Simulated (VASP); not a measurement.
Input of a VASP 6.6.1 run:

The input INCAR:

```
SYSTEM = NaHF2
PREC = Accurate ; ENCUT = 520
EDIFF = 1E-8 ; ISMEAR = -1
SIGMA = 0.02 ; LREAL = .False.
LASPH = .True. ; NELM = 120
ALGO = Normal ; ISIF = 2
LWAVE = .False. ; LCHARG = .False.
LEFG = .True. ; NBANDS = 19
GGA_COMPAT = .False.
```

The input KPOINTS:

```
Automatic mesh
0
Gamma
  10 10 10
  0 0 0
```

POSCAR

```
NaHF2
1.0
    1.7566291622      1.0297548910      4.6525025164
   -1.7002612721      1.0124704388      4.6352180643
    0.0132151704     -1.9726422693      4.6288915157
Na H F
1 1 2
Direct
    0.0000000000      0.0000000000      0.0000000000
    0.5000000000      0.5000000000      0.5000000000
    0.4100000000      0.4100000000      0.4100000000
    0.5900000000      0.5900000000      0.5900000000
```

Potentials or basis: VASP PAW LDA potentials, release 64 (Na_pv, H, F).

Launch:

```console
$ cat potpaw_LDA.64/Na_pv/POTCAR potpaw_LDA.64/H/POTCAR potpaw_LDA.64/F/POTCAR > POTCAR
$ mpirun -np 1 vasp_std > vasp.out
```

(1) What does it give for the largest force?

(2) Predict the band gap on the k mesh.

## Answers

(1) 2.125 eV/Å.

(2) 6.31 eV (least direct gap 6.61 eV).

Caveat: the cell differs from its parent crystal (equal xy, yz and zx shear strains of +1 %); without QUAD_EFG the Cq values of the log hold for a quadrupole moment of 1 mb, not for the nuclei; forces of over 1 eV/Å act on the atoms, so gaps and moduli don't describe the material at rest.

Run time: the VASP run behind this (4 atoms in its input) took 32 min of wall time on one MPI rank of Intel Xeon 8259CL. The host was shared with other jobs, which can slow a run.
